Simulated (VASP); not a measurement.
Write the native input for VASP 6.6.1 that does the following.

* Task: single point
* Functional: PBEsol
* Potentials or basis: VASP PAW PBE potentials, release 64 (Si, O, H)
* Cutoff: 520 eV
* k mesh: 1 × 1 × 1, shifted
* Occupations: fermi-dirac, width 0.05 eV
* Spin: collinear spin
* Fixed moment: 1 μB
* Dipole correction: no
* Further INCAR settings: LREAL = Auto; ALGO = Normal; EDIFF = 1e-06; NBANDS = 232; ISYM = 0

The structure of Si23HO47 (a cell with a defect) lies in POSCAR:

```
Si23HO47
1.0
    9.9016390000      0.0000000000      0.0000000000
   -4.9508190000      8.5750710000      0.0000000000
    0.0000000000      0.0000000000     10.8858800000
Si O H
23 47 1
Direct
    0.2297360000      0.9979240000      0.1647980000
    0.2345320000      0.0039380000      0.6686770000
    0.2358150000      0.5002290000      0.1650360000
    0.2397530000      0.5076180000      0.6660480000
    0.7340580000      0.9912920000      0.1671990000
    0.7360430000      0.0070480000      0.6595560000
    0.7390990000      0.4884100000      0.1738490000
    0.7371240000      0.5041950000      0.6665220000
    0.9984270000      0.2367350000      0.3295450000
    0.0049800000      0.2402530000      0.8297290000
    0.0012970000      0.7373800000      0.3347710000
    0.0027180000      0.7342350000      0.8339800000
    0.5026160000      0.2386690000      0.8331260000
    0.4970910000      0.7320080000      0.3356060000
    0.5060950000      0.7413240000      0.8337620000
    0.2679280000      0.2678420000      0.9978510000
    0.2661100000      0.2677970000      0.4993730000
    0.2689770000      0.7677110000      0.9991580000
    0.2683460000      0.7717700000      0.5008550000
    0.7652710000      0.2569420000      0.9986810000
    0.7607800000      0.2729230000      0.4900770000
    0.7609560000      0.7499570000      0.0049410000
    0.7631310000      0.7654650000      0.4996630000
    0.2089850000      0.1355380000      0.1043250000
    0.2046640000      0.1360780000      0.6083410000
    0.2099290000      0.6358070000      0.1059270000
    0.2078030000      0.6389940000      0.6070050000
    0.7033560000      0.1178010000      0.0983590000
    0.7020130000      0.1352140000      0.5937170000
    0.6983700000      0.6122290000      0.1087220000
    0.7086630000      0.6395640000      0.6109460000
    0.3261300000      0.0408730000      0.2942510000
    0.3667130000      0.0772540000      0.7754270000
    0.3614080000      0.5705050000      0.2765330000
    0.3727300000      0.5813000000      0.7719450000
    0.8643790000      0.0720260000      0.2741010000
    0.8718800000      0.0843070000      0.7628660000
    0.8735810000      0.5724080000      0.2765290000
    0.8718960000      0.5730380000      0.7708050000
    0.4321900000      0.2988220000      0.9408700000
    0.4296340000      0.7957860000      0.4429300000
    0.4330390000      0.7996950000      0.9411720000
    0.9215500000      0.3015250000      0.4287600000
    0.9290350000      0.2908010000      0.9397560000
    0.9253920000      0.7936930000      0.4405470000
    0.9235900000      0.7792040000      0.9455880000
    0.1290090000      0.2106130000      0.3957890000
    0.1375350000      0.2095490000      0.8894130000
    0.1382910000      0.7144760000      0.3927720000
    0.1390850000      0.7079040000      0.8905970000
    0.6219280000      0.2235240000      0.3836370000
    0.6364360000      0.2090270000      0.8906130000
    0.6292120000      0.6999120000      0.3942180000
    0.6339060000      0.7050050000      0.8955290000
    0.0717620000      0.3632520000      0.2190900000
    0.0781860000      0.3773570000      0.7280650000
    0.0635410000      0.8644010000      0.2226230000
    0.0730110000      0.8711020000      0.7309720000
    0.5849210000      0.3424410000      0.2417990000
    0.5755430000      0.3695640000      0.7254710000
    0.5710950000      0.8612650000      0.2273880000
    0.5803210000      0.8749390000      0.7280230000
    0.2977300000      0.4301420000      0.0581210000
    0.2944790000      0.4311440000      0.5596830000
    0.2927540000      0.9288610000      0.0578610000
    0.2947320000      0.9308310000      0.5634450000
    0.7969280000      0.4159120000      0.0662390000
    0.7921200000      0.4327170000      0.5555880000
    0.7955940000      0.9115870000      0.0687400000
    0.7909150000      0.9295420000      0.5537000000
    0.4121500000      0.2924820000      0.4433780000
```

These files were run (other wordings do the same):

INCAR

```
SYSTEM = Si23HO47
ALGO     = Normal         ! electronic algorithm
EDIFF    = 1E-6           ! SCF threshold, eV
ENCUT    = 520            ! plane-wave cutoff, eV
GGA      = PS             ! functional
GGA_COMPAT= .FALSE.      
ISIF     = 2              ! what is computed and relaxed
ISMEAR   = -1             ! smearing method
ISPIN    = 2              ! spin polarisation
ISYM     = 0            
LASPH    = .TRUE.         ! aspherical terms in the spheres
LCHARG   = .FALSE.        ! write CHGCAR
LORBIT   = 11             ! projections on sites
LREAL    = Auto         
LWAVE    = .FALSE.        ! write WAVECAR
MAGMOM   = 0 0 0 0 0 0 0 0 0 0 0 0 0 0 0 0 0.2 0 0 0 0 0 0 0 0 0 0 0 0 0 0 0.2 0 0 0 0 0 0 0 0 0 0 0 0 0 0 0 0 0 0 0.2 0 0 0 0 0 0 0 0.2 0 0 0 0 0 0 0 0 0 0 0 0.2 ! initial moments
NBANDS   = 232            ! bands
NCORE    = 4            
NELM     = 200            ! most SCF steps
NUPDOWN  = 1.0            ! fixed moment
PREC     = Accurate       ! precision mode
SIGMA    = 0.05           ! smearing width, eV
```

KPOINTS

```
Automatic mesh
0
Gamma
  1 1 1
  0.25 0.25 0.25
```

Potentials or basis: VASP PAW PBE potentials, release 64 (Si, O, H).

Run with:

```bash
$ cat potpaw_PBE.64/Si/POTCAR potpaw_PBE.64/O/POTCAR potpaw_PBE.64/H/POTCAR > POTCAR
$ mpirun -np 4 vasp_std > vasp.out
```

It gave:

```yaml
Pressure: 0.3 GPa
Largest_force: 1.103 eV/Å
Net_moment: 1.00 μB per cell
Site_moments: Si -0.01, -0.00, +0.00 (each value once); O +0.01, +0.00, +0.02, -0.01, +0.68, -0.00, +0.23, +0.12, -0.28 (each value once); H +0.00 μB
Valence_electrons_inside_the_program's_atomic_spheres: Si 1.66, 1.64, 1.65, 1.63 (each value once); O 5.22, 5.21, 5.23, 5.19, 5.20, 4.88, 4.84, 5.18, 4.85 (each value once); H 0.58
```

Caveat: the k points lie up to 0.37 Å⁻¹ apart; the PAW data sets were made with another functional, which shifts forces and pressure a little; the total moment is fixed, so each spin has its own Fermi level and the state may be an excited one.

Run time: 80 min on 4 MPI ranks on AMD EPYC 7R13 Processor (Zen 3), on a shared host, peak memory 0.75 GiB a rank.
